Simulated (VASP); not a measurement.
Here is a VASP 6.6.1 calculation.

Contents of INCAR:

```
SYSTEM = HfIn4SiO6
PREC = Accurate
ENCUT = 520
EDIFF = 1E-6
ISMEAR = -1
SIGMA = 0.05
LREAL = .FALSE.
LASPH = .TRUE.
NELM = 100
ALGO = Normal
ISIF = 2
LWAVE = .FALSE.
LCHARG = .FALSE.
GGA = PE
IVDW = 12
NBANDS = 63
```

KPOINTS

```
Automatic mesh
0
G
  4 4 2
  0 0 0
```

POSCAR

```
HfIn4SiO6
1.0
    5.2865420700      0.0180883676     -0.0341574635
   -2.5552267195      4.7967180283     -0.0064178064
   -1.4822439300     -1.1653547440      9.2910247081
Hf In Si O
1 4 1 6
Direct
    0.2330593996      0.0678518697      0.4066478731
    0.1541281240      0.5774650506      0.8669768113
    0.5161978331      0.7217560703      0.3430172773
    0.5810448965      0.3121453247      0.1252052969
    0.8711898038      0.3759866167      0.5678375422
    0.8868082981      0.9492321646      0.0356035803
    0.2613054982      0.4105128457      0.4920263514
    0.9424667980      0.7848203761      0.4915635690
    0.8481173927      0.6372884204      0.9862027078
    0.9863241624      0.0070057756      0.2142144589
    0.1485381391      0.2075479177      0.9760880937
    0.5708196546      0.9483875680     -0.0053835618
```

Potentials or basis: VASP PAW PBE potentials, release 64 (Hf_pv, In_d, Si, O).

Launch:

```bash
$ cat potpaw_PBE.64/Hf_pv/POTCAR potpaw_PBE.64/In_d/POTCAR potpaw_PBE.64/Si/POTCAR potpaw_PBE.64/O/POTCAR > POTCAR
$ mpirun -np 1 vasp_std > vasp.out
```

(1) Estimate the pressure.

(2) Estimate the largest force.

Answers

(1) -0.1 GPa.

(2) 0.153 eV/Å.

Run time: the PBE+D3(BJ) single point behind this (12 atoms in its input) needed 16 min of wall time on one MPI rank of Intel Xeon (Emerald Rapids). The host was shared with other jobs.
